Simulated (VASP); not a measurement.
Here is a VASP 6.6.1 calculation.

File INCAR:

```
PREC = Accurate
ENCUT = 500
EDIFF = 1E-6
ISMEAR = 0
SIGMA = 0.1
LREAL = F
LASPH = T
NELM = 120
ALGO = Normal
ISIF = 2
LWAVE = F
LCHARG = F
GGA = PE
IVDW = 12
NBANDS = 18
GGA_COMPAT = F
```

Contents of KPOINTS:

```
regular mesh
0
Gamma
  10 10 10
```

The input POSCAR:

```
ScAl3
1.0
    4.0079089160      0.0000000000      0.0000000000
    0.0000000000      4.0079089160      0.0000000000
    0.0000000000      0.0000000000      4.0079089160
Sc Al
1 3
Direct
    0.0000000000      0.0000000000      0.0000000000
    0.5000000000      0.0000000000      0.5000000000
    0.0000000000      0.5000000000      0.5000000000
    0.5000000000      0.5000000000      0.0000000000
```

Potentials or basis: VASP PAW PBE potentials, release 64 (Sc_sv, Al).

Run with:

```console
$ cat potpaw_PBE.64/Sc_sv/POTCAR potpaw_PBE.64/Al/POTCAR > POTCAR
$ mpirun -np 1 vasp_std > vasp.out
```

Q: Estimate the band gap on the k mesh.

A: Zero (bands 10 and 11 overlap by 4.11 eV).

Q: Predict the pressure.

A: 3.1 GPa.

Caveat: the cell stands under pressure.

Timing: the PBE+D3(BJ) single point behind this (4 atoms in its input) needed 59 s on one MPI rank of Intel Xeon 8481C. The host was shared, so the time is rough.
